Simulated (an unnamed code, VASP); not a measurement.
# FeRe6Pb2: VASP beside the unnamed code

Contents of INCAR:

```
  ALGO = Normal
  EDIFF = 1E-6
  ENCUT = 600
  GGA = PE
  GGA_COMPAT = F
  ISIF = 2
  ISMEAR = -1
  LASPH = T
  LCHARG = F
  LREAL = F
  LWAVE = F
  NBANDS = 49
  NELM = 120
  PREC = Accurate
  SIGMA = 0.1
```

File KPOINTS:

```
k-points
0
Gamma
  6 6 9
```

Contents of POSCAR:

```
FeRe6Pb2
1.0
    7.1122460000      0.0000000000      0.0000000000
   -3.5561230000      6.1593900000      0.0000000000
    0.0000000000      0.0000000000      3.6588450000
Pb Re Fe
2 6 1
Direct
    0.3333000000      0.6667000000      0.0000000000
    0.6667000000      0.3333000000      0.0000000000
    0.2420000000      0.0000000000      0.0000000000
    0.7580000000      0.7580000000      0.0000000000
    0.0000000000      0.2420000000      0.0000000000
    0.5970000000      0.0000000000      0.5000000000
    0.4030000000      0.4030000000      0.5000000000
    0.0000000000      0.5970000000      0.5000000000
    0.0000000000      0.0000000000      0.5000000000
```

Input for the unnamed code:

```yaml
crystal:
  lattice:
    - [7.112246, 0.0, 0.0]
    - [-3.556123, 6.15939, 0.0]
    - [0.0, 0.0, 3.658845]
  atoms:
    - { symbol: Pb, position: [0.3333, 0.6667, 0.0] }
    - { symbol: Pb, position: [0.6667, 0.3333, 0.0] }
    - { symbol: Re, position: [0.242, 0.0, 0.0] }
    - { symbol: Re, position: [0.758, 0.758, 0.0] }
    - { symbol: Re, position: [0.0, 0.242, 0.0] }
    - { symbol: Re, position: [0.597, 0.0, 0.5] }
    - { symbol: Re, position: [0.403, 0.403, 0.5] }
    - { symbol: Re, position: [0.0, 0.597, 0.5] }
    - { symbol: Fe, position: [0.0, 0.0, 0.5] }
  symmetry: { tolerance: 0.0003 }
kpoints:
  mp_grid: { grid: [6, 6, 9], shift: [0, 0, 0] }
magnetization:
  spin_polarized: false
scf:
  occupations: { method: fermi_dirac }
  lower_state_search: "off"
  max_iter: 200
hamiltonian:
  pseudopotentials: { kind: paw }
  xc: pbe
basis:
  ecutwfc: 420
  fft_grid_basis: typed
output:
  forces: true
  stress: true
  eigenvalues: true
  bader: true
  populations: true
  elf: true
  write_potential: true
  volumetric_format: npy
  dos:
    e_range: [-12, 8]
    de: 0.05
    projected: { site_lists: { Fe: [Fe], Pb: [Pb], Re: [Re] } }
checkpoint:
  read: saved_state
```

Alike in both runs: task single point; functional PBE; k mesh 6 × 6 × 9; no spin polarisation.

|  | VASP | unnamed code |
| --- | --- | --- |
| version | VASP 6.6.1 | unnamed code |
| potentials or method | VASP PAW PBE potentials, release 64 (Pb_d, Re, Fe) | PAW plane waves |
| plane-wave cutoff (eV) | 600 | 420 |
| occupations | fermi-dirac, width 0.1 eV | fermi-dirac |
| valence electrons in the cell | 78 | 134 |

|  | VASP | unnamed code | unnamed code less VASP |
| --- | --- | --- | --- |
| pressure (GPa) | -14.0 | -13.7 | +0.28 |
| traceless stress, the component that is largest in VASP (GPa) | -1.08 | -1.04 | +0.032 |
| rms of the force components (eV/Å) | 1.260 | 1.252 | -0.0079 |

Atom by atom the forces differ by 0.016 eV/Å (rms over components). VASP's potentials hold 78 valence electrons a cell and the unnamed code's 134, so a difference there can come from the potentials and not from the codes. The unnamed code's warnings: structure snapped to symmetry.

Neither program's run includes spin-orbit coupling.
